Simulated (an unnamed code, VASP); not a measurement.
**InAg2I3: VASP beside the unnamed code**

```
In Ag I
1.0
     6.09770    0.00000    0.00000
    -3.04885    5.28077    0.00000
     0.00000    0.00000   10.69922
In Ag I
1 2 3
Direct
  0.00000 0.00000 0.50000
  0.00000 0.00000 0.24975
  0.00000 0.00000 0.75025
  0.33333 0.66667 0.50000
  0.66667 0.33333 0.50000
  0.00000 0.00000 0.00000
```

Alike in both runs: functional PBE; k mesh 6 × 6 × 2; occupations gaussian, width 0.1 eV; no spin polarisation.

The unnamed code relaxed the structure, and its values are those at the end. VASP's run is a single point on that final structure, the one shown.

|  | VASP | unnamed code |
| --- | --- | --- |
| version | VASP 6.6.1 | unnamed code |
| potentials or method | VASP PAW PBE potentials, release 64 (In_d, Ag, I) | scalar-relativistic, plane waves, PAW |
| plane-wave cutoff (eV) | 520 | 420 |
| valence electrons in the cell | 56 | 102 |

|  | VASP | unnamed code | unnamed code less VASP |
| --- | --- | --- | --- |
| gap on the k mesh at the Fermi level (eV) | none | none | - |
| pressure (GPa) | -0.1 | -0.1 | +0.02 |
| rms of the force components (eV/Å) | 0.001 | 0.007 | +0.0058 |

A gap of «none» marks a metal or a gap that the smearing closes. VASP's potentials hold 56 valence electrons a cell and the unnamed code's 102, so a difference there can come from the potentials and not from the codes.

Neither program's run includes spin-orbit coupling.

Time and hardware:

- unnamed code: 93 s of wall time on 1 thread of an Intel Xeon Platinum 8581C (Emerald Rapids), started by `dft run input.yaml --threads 1 --pin off --max-ram 2560MiB --backend cpu --events-out ev --progress --plain --runs-dir out`.

Each run was timed once on a shared host, so it is rough. The unnamed code's time covers its whole relaxation, of 12 steps. The unnamed code was a development build.
